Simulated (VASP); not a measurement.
# Co4F (P6/mmm) in VASP: further runs

Runs on Co4F. Level: PBE. Tasks: single point, relaxation of cell and atoms.

Program: VASP 6.6.1. These are calculated values, not measurements. Logs are shortened: lines on timing, memory, paths and dates and some standing lists are left out, and cuts for length are marked.

**1. The cell of the first run**

The structure is hexagonal, space group P6/mmm (No. 191). The conventional cell has a = 4.794 Å, b = 4.794 Å, c = 3.715 Å, α = 90.00°, β = 90.00°, γ = 120.00°. Within 3.2 Å of Co (site symmetry mmm) lie 2 F at 2.40 Å and 8 Co at 2.40 to 3.03 Å. Co (site symmetry 6/mmm) has 2 F at 1.86 Å within 2.5 Å. F (site symmetry 6/mmm) has 8 Co at 1.86 to 2.40 Å within 2.5 Å.

The cell was generated, and may not be a known phase.

**2. Single point, PBE, collinear spin, ferromagnetic start**

INCAR

```
SYSTEM = Co4F
  PREC = Accurate
  ENCUT = 520
  EDIFF = 1E-7
  ISMEAR = 0
  SIGMA = 0.1
  LREAL = .FALSE.
  LASPH = .TRUE.
  NELM = 150
  ALGO = Normal
  ISIF = 2
  LWAVE = .FALSE.
  LCHARG = .FALSE.
  ISPIN = 2
  MAGMOM = 2.18 2.18 2.18 2.18 0
  LORBIT = 11
  LMAXMIX = 4
  GGA = PE
  NBANDS = 34
```

KPOINTS

```
Automatic mesh
0
G
  6 6 6
  0 0 0
```

POSCAR

```
Co4F
1.0
    4.7940966796      0.0000000000      0.0000000000
   -2.3970483398      4.1518095128      0.0000000000
    0.0000000000      0.0000000000      3.7150999577
Co F
4 1
Direct
    0.5000000000      0.0000000000      0.5000000000
    0.0000000000      0.5000000000      0.5000000000
    0.5000000000      0.5000000000      0.5000000000
    0.0000000000      0.0000000000      0.0000000000
    0.0000000000      0.0000000000      0.5000000000
```

Potentials or basis: VASP PAW PBE potentials, release 64 (Co, F).

The run is started by

```sh
$ cat potpaw_PBE.64/Co/POTCAR potpaw_PBE.64/F/POTCAR > POTCAR
$ mpirun -np 1 vasp_std > vasp.out
```

OUTCAR:

```text
SYSTEM = Co4F
   PREC = Accurate
   ENCUT = 520
   EDIFF = 1E-7
   ISMEAR = 0
   LREAL = .FALSE.
   LASPH = .TRUE.
   NELM = 150
   ISIF = 2
   ISPIN = 2
   LORBIT = 11
   GGA = PE

 ion  position               nearest neighbor table
   1  0.500  0.000  0.500-   5 2.40   5 2.40   2 2.40   3 2.40   3 2.40   2 2.40   4 3.03   4 3.03
                             4 3.03   4 3.03
   2  0.000  0.500  0.500-   3 2.40   3 2.40   5 2.40   5 2.40   1 2.40   1 2.40   4 3.03   4 3.03
                             4 3.03   4 3.03
   3  0.500  0.500  0.500-   2 2.40   2 2.40   5 2.40   1 2.40   1 2.40   5 2.40   4 3.03   4 3.03
                             4 3.03   4 3.03
   4  0.000  0.000  0.000-   5 1.86   5 1.86   1 3.03   1 3.03   1 3.03   1 3.03   3 3.03   2 3.03
                             2 3.03   2 3.03   3 3.03   2 3.03   3 3.03   3 3.03
   5  0.000  0.000  0.500-   4 1.86   4 1.86   1 2.40   1 2.40   3 2.40   2 2.40   2 2.40   3 2.40

  LATTYP: Found a hexagonal cell.
 ALAT       =     4.7940966796
 C/A-ratio  =     0.7749322148

  Lattice vectors:

 A1 = (   4.7940966796,   0.0000000000,   0.0000000000)
 A2 = (  -2.3970483398,   4.1518095128,   0.0000000000)
 A3 = (   0.0000000000,   0.0000000000,   3.7150999577)

Analysis of symmetry for initial positions (statically):
=====================================================================
 Subroutine PRICEL returns:
 Original cell was already a primitive cell.

 Routine SETGRP: Setting up the symmetry group for a
 hexagonal supercell.

 Subroutine GETGRP returns: Found 24 space group operations
 (whereof 24 operations were pure point group operations)
 out of a pool of 24 trial point group operations.

The static configuration has the point symmetry D_6h.

Analysis of symmetry for dynamics (positions and initial velocities):
=====================================================================
 Subroutine PRICEL returns:
 Original cell was already a primitive cell.

 Routine SETGRP: Setting up the symmetry group for a
 hexagonal supercell.

 Subroutine GETGRP returns: Found 24 space group operations
 (whereof 24 operations were pure point group operations)
 out of a pool of 24 trial point group operations.

The dynamic configuration has the point symmetry D_6h.

Analysis of structural, dynamic, and magnetic symmetry:
=====================================================================
 Subroutine PRICEL returns:
 Original cell was already a primitive cell.

 Routine SETGRP: Setting up the symmetry group for a
 hexagonal supercell.

 Subroutine GETGRP returns: Found 24 space group operations
 (whereof 24 operations were pure point group operations)
 out of a pool of 24 trial point group operations.

The overall configuration has the point symmetry D_6h.

 Subroutine INISYM returns: Found 24 space group operations
 (whereof 24 operations are pure point group operations),
 and found     1 'primitive' translations

----------------------------------------------------------------------------------------

                                     Primitive cell

  volume of cell :      73.9460

  direct lattice vectors                    reciprocal lattice vectors
     4.794096680  0.000000000  0.000000000     0.208589869  0.120429417  0.000000000
    -2.397048340  4.151809513  0.000000000     0.000000000  0.240858834  0.000000000
     0.000000000  0.000000000  3.715099958     0.000000000  0.000000000  0.269171762

  length of vectors
     4.794096680  4.794096680  3.715099958     0.240858834  0.240858834  0.269171762

  position of ions in fractional coordinates (direct lattice)
     0.500000000  0.000000000  0.500000000
     0.000000000  0.500000000  0.500000000
     0.500000000  0.500000000  0.500000000
     0.000000000  0.000000000  0.000000000
     0.000000000  0.000000000  0.500000000

  ion indices of the primitive-cell ions
   primitive index   ion index
                 1           1
                 2           2
                 3           3
                 4           4
                 5           5

----------------------------------------------------------------------------------------

 KPOINTS: Automatic mesh

Automatic generation of k-mesh.
 Grid dimensions read from file:
 generate k-points for:    6    6    6

[... 43 lines left out ...]
  0.333333 -0.000000  0.500000      6.000000
 [... further k-points ...]
   k-points           NKPTS =     28   k-points in BZ     NKDIM =     28   number of bands    NBANDS=     34
   number of dos      NEDOS =    301   number of ions     NIONS =      5
   total plane-waves  NPLWV =  36288
   dimension x,y,z NGX =    36 NGY =   36 NGZ =   28
   dimension x,y,z NGXF=    72 NGYF=   72 NGZF=   56
   ions per type =               4   1
   NGX,Y,Z   is equivalent  to a cutoff of  12.48, 12.48, 12.53 a.u.
   NGXF,Y,Z  is equivalent  to a cutoff of  24.97, 24.97, 25.06 a.u.
 SYSTEM =  Co4F
   PREC   = accura    normal or accurate (medium, high low for compatibility)
   ISTART =      0    job   : 0-new  1-cont  2-samecut
   ICHARG =      2    charge: 1-file 2-atom 10-const
   ISPIN  =      2    spin polarized calculation?
   LNONCOLLINEAR =      F non collinear calculations
   LSORBIT =      F    spin-orbit coupling
   LASPH  =      T    aspherical Exc in radial PAW
   ENCUT  =  520.0 eV  38.22 Ry    6.18 a.u.   8.91  8.91  6.91*2*pi/ulx,y,z
   NELM   =    150;   NELMIN=  2; NELMDL= -5     # of ELM steps
   EDIFF  = 0.1E-06   stopping-criterion for ELM
   LREAL  =      F    real-space projection
   EDIFFG = 0.1E-05   stopping-criterion for IOM
   NSW    =      0    number of steps for IOM
   IBRION =     -1    ionic relax: 0-MD 1-quasi-New 2-CG
   NFREE  =      0    steps in history (QN), initial steepest desc. (CG)
   ISIF   =      2    stress and relaxation
   ISYM   =      2    0-nonsym 1-usesym 2-fastsym
   POTIM  = 0.5000    time-step for ionic-motion
   TEBEG  =    0.0;   TEEND  =   0.0 temperature during run
   PSTRESS=    0.0 pullay stress
   NELECT =      43.0000    total number of electrons
   NUPDOWN=      -1.0000    fix difference up-down
   EMIN   =  10.00;   EMAX   =-10.00  energy-range for DOS
   EFERMI =   0.00;   METHOD = LEGACY
   ISMEAR =     0;   SIGMA  =   0.10  broadening in eV -4-tet -1-fermi 0-gaus
   EFERMI_NEDOS =   21; number of points for ismear=-14 and -15
   IALGO  =     38    algorithm
   IMIX   =      4    mixing-type and parameters
     AMIX     =   0.40;   BMIX     =  1.00
     AMIX_MAG =   1.60;   BMIX_MAG =  1.00
  volume/ion in A,a.u.               =      14.79        99.80
  Fermi-wavevector in a.u.,A,eV,Ry     =   1.366447  2.582210 25.404486  1.867177
  Thomas-Fermi vector in A             =   2.492587
   LORBIT       =     11    0 simple, 1 ext, 2 COOP (PROOUT), +10 PAW based schemes
   GGA     = PE    functional components
   LHFCALC =     F    Hartree Fock is set to
   AEXX    =    0.0000 exact exchange contribution
   IVDW    =     0    specifies the selected vdW correction
   LEPSILON=     F    determine dielectric tensor
   LRPA    =     F    only Hartree local field effects (RPA)
 spin polarized calculation
 Gauss-broadening in eV      SIGMA  =   0.10
  energy-cutoff  :      520.00
  volume of cell :       73.95
 maximum number of plane-waves:      2002
 NGX is ok and might be reduce to    36

 number of electron      43.0000007 magnetization       7.9685587

 Free energy of the ion-electron system (eV)
  ---------------------------------------------------
  ext. energy  EPLUGINS =         0.00000000
  ---------------------------------------------------
  free energy    TOTEN  =       -25.51092692 eV

  energy without entropy =      -25.47197686  energy(sigma->0) =      -25.49145189

 E-fermi :   5.6805     XC(G=0): -10.9156

 val. band max:        5.6769710947   @ k =   0.0000   0.0000   0.3333
 cond. band min:       5.6820107879   @ k =   0.3333   0.1667   0.1667
 fundamental gap:      0.0050396933
 Fermi energy:         5.6804676159

 spin component 1

 k-point     1 :       0.0000    0.0000    0.0000
  band No.  band energies     occupation
      1     -20.9675      1.00000
      2      -2.7886      1.00000
      3      -2.4230      1.00000
      4      -2.4230      1.00000
      5      -0.4112      1.00000
      6       1.4952      1.00000
[... 853 lines left out ...]
     32      12.7875      0.00000
     33      15.4800      0.00000

 [... further k-points ...]

 spin component 2

 k-point     1 :       0.0000    0.0000    0.0000
  band No.  band energies     occupation
      1     -20.7396      1.00000
      2      -2.6275      1.00000
      3      -2.1935      1.00000
      4      -2.1935      1.00000
      5      -0.1684      1.00000
      6       2.9271      1.00000
[... 853 lines left out ...]
     32      13.2756      0.00000
     33      16.0225      0.00000

 [... further k-points ...]

 [bands above 33 left out]

------------------------ aborting loop because EDIFF is reached ----------------------------------------

  FORCE on cell =-STRESS in cart. coord.  units (eV):
  Direction    XX          YY          ZZ          XY          YZ          ZX
  --------------------------------------------------------------------------------------
  -------------------------------------------------------------------------------------
  Total       -0.0585456     -0.0585456      0.0157115      0.0000000     -0.0000000      0.0000000
  in kB       -1.2684982     -1.2684982      0.3404194      0.0000000     -0.0000000      0.0000000
  external PRESSURE =      -0.7321923 kB  Pullay stress =       0.0000000 kB

 VOLUME and BASIS-vectors are now :
 -----------------------------------------------------------------------------
  energy-cutoff  :      520.00
  volume of cell :       73.95
      direct lattice vectors                 reciprocal lattice vectors
     4.794096680  0.000000000  0.000000000     0.208589869  0.120429417  0.000000000
    -2.397048340  4.151809513  0.000000000     0.000000000  0.240858834  0.000000000
     0.000000000  0.000000000  3.715099958     0.000000000  0.000000000  0.269171762

 POSITION                                       TOTAL-FORCE (eV/Angst)
 -----------------------------------------------------------------------------------
      2.39705      0.00000      1.85755         0.000000      0.000000      0.000000
     -1.19852      2.07590      1.85755        -0.000000      0.000000      0.000000
      1.19852      2.07590      1.85755        -0.000000      0.000000      0.000000
      0.00000      0.00000      0.00000        -0.000000      0.000000      0.000000
      0.00000      0.00000      1.85755        -0.000000      0.000000      0.000000
 -----------------------------------------------------------------------------------
    total drift:                                0.000000      0.000000      0.000000

  FREE ENERGIE OF THE ION-ELECTRON SYSTEM (eV)
  ---------------------------------------------------
  free  energy   TOTEN  =       -25.5109269158 eV

  energy  without entropy=      -25.4719768618  energy(sigma->0) =      -25.49145189

 total charge

# of ion       s       p       d       tot
------------------------------------------
    1        0.450   0.279   7.223   7.952
    2        0.450   0.279   7.223   7.952
    3        0.450   0.279   7.223   7.952
    4        0.327   0.295   7.292   7.915
    5        1.769   4.330   0.000   6.099
--------------------------------------------------
tot          3.447   5.461  28.962  37.870

 magnetization (x)

# of ion       s       p       d       tot
------------------------------------------
    1        0.026  -0.026   2.026   2.027
    2        0.026  -0.026   2.026   2.027
    3        0.026  -0.026   2.026   2.027
    4       -0.001  -0.011   1.937   1.925
    5        0.007   0.109   0.000   0.116
--------------------------------------------------
tot          0.084   0.021   8.016   8.121
```

It took 3.1 min on 1 thread of Intel Xeon Platinum 8488C (Sapphire Rapids), shared host; peak memory 0.26 GiB.

What came out:

```yaml
Free_energy: -25.5109 eV
Pressure: -0.1 GPa
Net_moment: 7.97 μB per cell
Site_moments: Co +2.03, +1.93 (each value once); F +0.12 μB
Valence_electrons_inside_the_program's_atomic_spheres: Co 7.95, 7.92 (each value once); F 6.10
```

**3. Relaxation of cell and atoms, PBE, collinear spin, ferromagnetic start**

This run uses another cell than the first one, of 13.05 Å³/atom.

INCAR

```
SYSTEM = Co4F
ALGO     = Normal         ! electronic algorithm
EDIFF    = 1E-6           ! SCF threshold, eV
EDIFFG   = -0.04          ! ionic threshold
ENCUT    = 600            ! plane-wave cutoff, eV
GGA      = PE             ! functional
IBRION   = 2              ! ionic algorithm
ISIF     = 3              ! what is computed and relaxed
ISMEAR   = 0              ! smearing method
ISPIN    = 2              ! spin polarisation
LASPH    = .TRUE.         ! aspherical terms in the spheres
LCHARG   = .FALSE.        ! write CHGCAR
LMAXMIX  = 4              ! l up to which the mixer works
LORBIT   = 11             ! projections on sites
LREAL    = .FALSE.        ! projectors in reciprocal space
LWAVE    = .FALSE.        ! write WAVECAR
MAGMOM   = 3 3 3 3 0      ! initial moments
NELM     = 150            ! most SCF steps
NSW      = 90             ! ionic steps
PREC     = Accurate       ! precision mode
SIGMA    = 0.1            ! smearing width, eV
```

KPOINTS

```
k-points
0
G
  6 6 4
  0 0 0
```

POSCAR, as its differences from that of step 2:

```diff
@@ -2,5 +2,5 @@
 1.0
-    4.7940966796      0.0000000000      0.0000000000
-   -2.3970483398      4.1518095128      0.0000000000
-    0.0000000000      0.0000000000      3.7150999577
+    4.0176483000      0.0000000000      0.0000000000
+   -2.0088241500      3.4793854900      0.0000000000
+    0.0000000000      0.0000000000      4.6686113100
 Co F
```

Potentials or basis: VASP PAW PBE potentials, release 64 (Co, F).

The run is started by

```sh
$ cat potpaw_PBE.64/Co/POTCAR potpaw_PBE.64/F/POTCAR > POTCAR
$ mpirun -np 1 vasp_std > vasp.out
```

Wall time 43 min (1 thread of Intel Xeon Platinum 8488C (Sapphire Rapids), shared host); peak memory 0.3 GiB.

It converged, with:

| Quantity | Value |
| --- | --- |
| Free energy | -25.4829 eV |
| Relaxed volume | 14.70 Å³/atom |
| Relaxed cell | a = 4.775 Å, b = 4.775 Å, c = 3.722 Å, α = 90.00°, β = 90.00°, γ = 120.00° |
| Space group after relaxing (to 0.1 Å) | P6/mmm (No. 191) |
| Energy gained by relaxing | 1029.6 meV/atom |
| Ionic steps | 13 |
| Pressure after relaxing | 0.0 GPa |
| Net moment | -7.92 μB per cell |
| Site moments | Co -2.02, -1.91 (each value once); F -0.11 μB |
| Valence electrons inside the program's atomic spheres | Co 7.96, 7.91 (each value once); F 6.11 |

Step by step:
| step | energy change (eV) | largest force (eV/Å) | pressure (GPa) | volume (Å³) |
| --- | --- | --- | --- | --- |
| 1 | 0.0000 | 0.0000 | 48.69 | 65.26 |
| 2 | -2.2224 | 0.0000 | -14.55 | 107.22 |
| 3 | -3.4840 | 0.0000 | -2.59 | 85.16 |
| 4 | -4.1954 | 0.0000 | -5.30 | 88.16 |
| 5 | -4.1966 | 0.0000 | -4.64 | 87.46 |
| 6 | -4.6104 | 0.0000 | -4.10 | 82.62 |
| 7 | -4.3775 | 0.0000 | 2.47 | 67.68 |
| 8 | -5.1097 | 0.0000 | -0.61 | 74.71 |
| 9 | -5.1421 | 0.0000 | 1.20 | 72.73 |
| 10 | -5.1417 | 0.0000 | 1.58 | 72.43 |
| 11 | -5.1448 | 0.0000 | -0.53 | 73.81 |
| 12 | -5.1473 | 0.0000 | 0.30 | 73.24 |
| 13 | -5.1479 | 0.0000 | 0.05 | 73.50 |

Final structure:
```
CELL_PARAMETERS angstrom
4.77523 0.00000 0.00000
-2.38761 4.13547 0.00000
0.00000 0.00000 3.72180
ATOMIC_POSITIONS crystal
Co 0.50000 0.00000 0.50000
Co 0.00000 0.50000 0.50000
Co 0.50000 0.50000 0.50000
Co 0.00000 0.00000 0.00000
F 0.00000 0.00000 0.50000
```

Levels at points of the mesh, in eV from the Fermi level:
Spin up:
| k point | band 15 | band 16 | band 17 | band 18 | band 19 | band 20 |
| --- | --- | --- | --- | --- | --- | --- |
| (0.00, 0.00, 0.00) | 0.08 | 0.08 | 0.28 | 0.28 | 0.39 | 0.71 |
| (0.50, 0.00, 0.00) | -0.61 | -0.40 | -0.32 | -0.23 | -0.23 | -0.14 |
| (0.00, 0.00, 0.50) | -0.22 | 0.00 | 0.00 | 0.34 | 0.35 | 0.35 |
| (0.50, 0.00, 0.50) | -0.32 | -0.29 | -0.10 | -0.10 | 0.25 | 0.45 |
Spin down:
```
           k point  band 22  band 23  band 24  band 25  band 26  band 27  band 28  band 29
(0.00, 0.00, 0.00)    -1.46    -1.29    -1.29    -0.43     1.60     3.96     3.96     4.80
(0.50, 0.00, 0.00)    -1.68    -1.58    -1.55    -1.35    -1.30     2.00     3.02     6.94
(0.00, 0.00, 0.50)    -1.53    -1.45    -1.45    -0.43     0.80     2.78     6.43     6.43
(0.50, 0.00, 0.50)    -1.44    -1.19    -1.12    -0.42     0.18     0.26     2.82     4.04
```

Caveat: a cell axis changed by over 15 % at a fixed basis, so the end point is rough. With open d or f shells a metallic result of PBE can be an artefact of self-interaction; +U or a hybrid may open a gap.
